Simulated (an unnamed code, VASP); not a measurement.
**One calculation of TiW16Se32Cl4, two programs**

```
CELL_PARAMETERS angstrom
13.12800 0.00000 0.00000
-6.56400 11.36918 0.00000
0.00000 0.00000 18.84000
ATOMIC_POSITIONS crystal
W 0.00045 0.00035 0.22107
W 0.00046 0.25035 0.22107
W 0.00050 0.50035 0.22129
W 0.00050 0.75039 0.22129
W 0.25055 0.00044 0.22126
W 0.25032 0.25028 0.22117
W 0.25055 0.50035 0.22126
W 0.25054 0.75039 0.22128
W 0.50057 0.00033 0.22102
W 0.50065 0.25026 0.22113
W 0.50065 0.50063 0.22113
W 0.50057 0.75048 0.22102
W 0.75053 0.00038 0.22105
W 0.75057 0.25032 0.22103
W 0.75046 0.50035 0.22125
W 0.75057 0.75049 0.22103
Se 0.16689 0.08361 0.31043
Se 0.16723 0.08370 0.13185
Se 0.16690 0.33352 0.31043
Se 0.16723 0.33378 0.13185
Se 0.16723 0.58368 0.31062
Se 0.16717 0.58371 0.13201
Se 0.16724 0.83380 0.31062
Se 0.16717 0.83371 0.13201
Se 0.41743 0.08359 0.31037
Se 0.41710 0.08367 0.13181
Se 0.41727 0.33375 0.31004
Se 0.41718 0.33371 0.13192
Se 0.41742 0.58408 0.31037
Se 0.41710 0.58368 0.13181
Se 0.41735 0.83380 0.31046
Se 0.41701 0.83363 0.13179
Se 0.66719 0.08369 0.31037
Se 0.66722 0.08370 0.13170
Se 0.66730 0.33347 0.31037
Se 0.66724 0.33379 0.13181
Se 0.66730 0.58407 0.31038
Se 0.66724 0.58369 0.13181
Se 0.66719 0.83375 0.31037
Se 0.66721 0.83375 0.13170
Se 0.91714 0.08369 0.31040
Se 0.91720 0.08372 0.13174
Se 0.91710 0.33356 0.31048
Se 0.91729 0.33387 0.13182
Se 0.91707 0.58366 0.31062
Se 0.91719 0.58372 0.13201
Se 0.91710 0.83379 0.31048
Se 0.91729 0.83367 0.13182
Ti 0.42102 0.33552 0.51812
Cl 0.60351 0.42659 0.48200
Cl 0.32965 0.15311 0.48183
Cl 0.42096 0.33546 0.63386
Cl 0.33002 0.42692 0.48180
```

Alike in both runs: task single point; functional PBE; k mesh 1 × 1 × 1; occupations gaussian, width 0.03 eV; no spin polarisation.

|  | VASP | unnamed code |
| --- | --- | --- |
| version | VASP 6.6.1 | unnamed code |
| potentials or method | VASP PAW PBE potentials, release 64 (W_sv, Se, Ti_sv, Cl) | scalar-relativistic, plane waves, PAW |
| plane-wave cutoff (eV) | 400 | 420 |
| valence electrons in the cell | 456 | 776 |

```tsv
	VASP	unnamed code	unnamed code less VASP
rms of the force components (eV/Å)	0.070	0.050	-0.0201
```

The functional is the same, so the differences come from potentials, cutoffs and numerics. VASP's potentials hold 456 valence electrons a cell and the unnamed code's 776, so a difference there can come from the potentials and not from the codes.

Spin-orbit coupling is off throughout.

Time and hardware:

|  | VASP | unnamed code |
| --- | --- | --- |
| wall time | not given | 9.6 s |
| run on | 1 core | 8 threads |
| processor | Intel Xeon 8259CL | Intel Xeon 6975P-C (Granite Rapids) |
| launch command | `mpirun -np 1 vasp_gam > vasp.out` | `dft run input.yaml --threads 8 --pin off --max-ram 15360MiB --backend cpu --events-out ev --progress --plain --runs-dir out` |

Each run was timed once on a host shared with other jobs, which can slow it. A run may also have computed things that aren't shown. The unnamed code was a development build.
